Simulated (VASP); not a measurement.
Write the native input for VASP 6.6.1 that does the following.

```yaml
Task: single point
Functional: PBEsol
Potentials_or_basis: VASP PAW PBE potentials, release 64 (In_d, Ge_d, Cl)
Cutoff: 520 eV
k_mesh: 4 × 4 × 4
Occupations: fermi-dirac, width 0.03 eV
Spin: no spin polarisation
Dipole_correction: no
Further_INCAR_settings: ALGO = Normal; EDIFF = 1e-07; NBANDS = 40
```

The structure of InGeCl5 lies in POSCAR:

```
InGeCl5
1.0
    4.5688513396      0.0000000000      0.0000000000
    0.0000000000      4.5688513396      0.0000000000
    0.0000000000      0.0000000000      7.0662102169
In Ge Cl
1 1 5
Direct
    0.5000000000      0.5000000000      0.0000000000
    0.0000000000      0.0000000000      0.5000000000
    0.0000000000      0.5000000000      0.2830982234
    0.0000000000      0.5000000000      0.7169017766
    0.5000000000      0.0000000000      0.2830982234
    0.5000000000      0.0000000000      0.7169017766
    0.0000000000      0.0000000000      0.0000000000
```

These files were run (other wordings do the same):

INCAR

```
PREC = Accurate
ENCUT = 520
EDIFF = 1E-7
ISMEAR = -1
SIGMA = 0.03
LREAL = False
LASPH = True
NELM = 60
ALGO = Normal
ISIF = 2
LWAVE = False
LCHARG = False
GGA = PS
NBANDS = 40
```

KPOINTS

```
Automatic mesh
0
Gamma
  4 4 4
```

Potentials or basis: VASP PAW PBE potentials, release 64 (In_d, Ge_d, Cl).

Run with:

```console
$ cat potpaw_PBE.64/In_d/POTCAR potpaw_PBE.64/Ge_d/POTCAR potpaw_PBE.64/Cl/POTCAR > POTCAR
$ mpirun -np 1 vasp_std > vasp.out
```

It gave:

The pressure is 0.0 GPa. The band gap on the k mesh is zero (bands 31 and 32 overlap by 0.72 eV).

Caveat: the PAW data sets were made with another functional, which shifts forces and pressure a little; spin-orbit coupling is left out, which moves the levels of the heavy elements.

Wall time 2.4 min on 1 thread of AMD EPYC 7R13 Processor (Zen 3), with other jobs on the host, peak memory 0.26 GiB.
